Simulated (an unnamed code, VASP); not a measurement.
One calculation of Ge, two programs

```
Ge
1.0
    -2.43486    2.43486    1.36175
     2.43486   -2.43486    1.36175
     2.43486    2.43486   -1.36175
Ge
2
Direct
  0.25000 0.75000 0.50000
  0.50000 0.50000 0.00000
```

Change from the starting cell: strain -0.050 along x and y, -0.025 along z, atoms carried along.

Alike in both runs: task single point; functional PBEsol; k mesh 24 × 24 × 24; occupations gaussian, width 0.15 eV; no spin polarisation.

|  | VASP | unnamed code |
| --- | --- | --- |
| version | VASP 6.6.1 | unnamed code |
| potentials or method | VASP PAW PBE potentials, release 64 (Ge_d) | scalar-relativistic, plane waves, PAW |
| plane-wave cutoff (eV) | 520 | 420 |
| valence electrons in the cell | 28 | 28 |

|  | VASP | unnamed code | unnamed code less VASP |
| --- | --- | --- | --- |
| gap on the k mesh at the Fermi level (eV) | none | none | - |
| pressure (GPa) | 13.6 | 13.7 | +0.11 |
| traceless stress, the component that is largest in VASP (GPa) | -2.13 | -2.20 | -0.068 |

VASP's potentials were made for PBE, not for PBEsol. A gap of «none» marks a metal or a gap that the smearing closes.

Cost of the runs:

|  | VASP | unnamed code |
| --- | --- | --- |
| wall time | not given | 14 s |
| run on | 1 core | 2 threads |
| processor | Intel Xeon 6975P-C (Granite Rapids) | Intel Xeon Platinum 8488C (Sapphire Rapids) |
| launch command | `mpirun -np 1 vasp_std > vasp.out` | `dft run input.yaml --threads 2 --pin off --max-ram 5120MiB --backend cpu --events-out ev --progress --plain --runs-dir out` |

Each time is that of a single run on a shared host, so it is rough. A run may also have computed things that aren't shown. The unnamed code was a development build.
